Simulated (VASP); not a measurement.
Wanted: the native input for a VASP 6.6.1 run.

```
Task                   : single point
Functional             : PBEsol
Potentials or basis    : VASP PAW PBE potentials, release 64 (W_sv, Sn_d)
Cutoff                 : 500 eV
k mesh                 : 13 × 13 × 13
Occupations            : gaussian, width 0.05 eV
Spin                   : no spin polarisation
Dipole correction      : no
Further INCAR settings : ALGO = Normal; EDIFF = 1e-06; NBANDS = 21
```

The structure of SnW lies in POSCAR:

```
SnW
1.0
    0.0000000000      2.7274559281      2.7274559281
    2.7274559281      0.0000000000      2.7274559281
    2.7274559281      2.7274559281      0.0000000000
W Sn
1 1
Direct
    0.0000000000      0.0000000000      0.0000000000
    0.5000000000      0.5000000000      0.5000000000
```

One way to write it, as run:

INCAR

```
SYSTEM = SnW
PREC     = Accurate       ! precision mode
ENCUT    = 500            ! plane-wave cutoff, eV
EDIFF    = 1E-6           ! SCF threshold, eV
ISMEAR   = 0              ! smearing method
SIGMA    = 0.05           ! smearing width, eV
LREAL    = .False.        ! projectors in reciprocal space
LASPH    = .True.         ! aspherical terms in the spheres
NELM     = 120            ! most SCF steps
ALGO     = Normal         ! electronic algorithm
ISIF     = 2              ! what is computed and relaxed
LWAVE    = .False.        ! write WAVECAR
LCHARG   = .False.        ! write CHGCAR
GGA      = PS             ! functional
NBANDS   = 21             ! bands
GGA_COMPAT= .False.
```

KPOINTS

```
regular mesh
0
Gamma
  13 13 13
  0 0 0
```

Potentials or basis: VASP PAW PBE potentials, release 64 (W_sv, Sn_d).

Launch:

```console
$ cat potpaw_PBE.64/W_sv/POTCAR potpaw_PBE.64/Sn_d/POTCAR > POTCAR
$ mpirun -np 1 vasp_std > vasp.out
```

Results of the run:

```yaml
Pressure: 1.6 GPa
Band_gap_on_the_k_mesh: zero (bands 14 and 15 overlap by 1.20 eV)
```

Caveat: the PAW data sets were made with another functional, which shifts forces and pressure a little; spin-orbit coupling is left out, which moves the levels of the heavy elements.

It took 71 s on 1 thread of Intel Xeon 8481C, with other jobs on the host, peak memory 0.2 GiB.
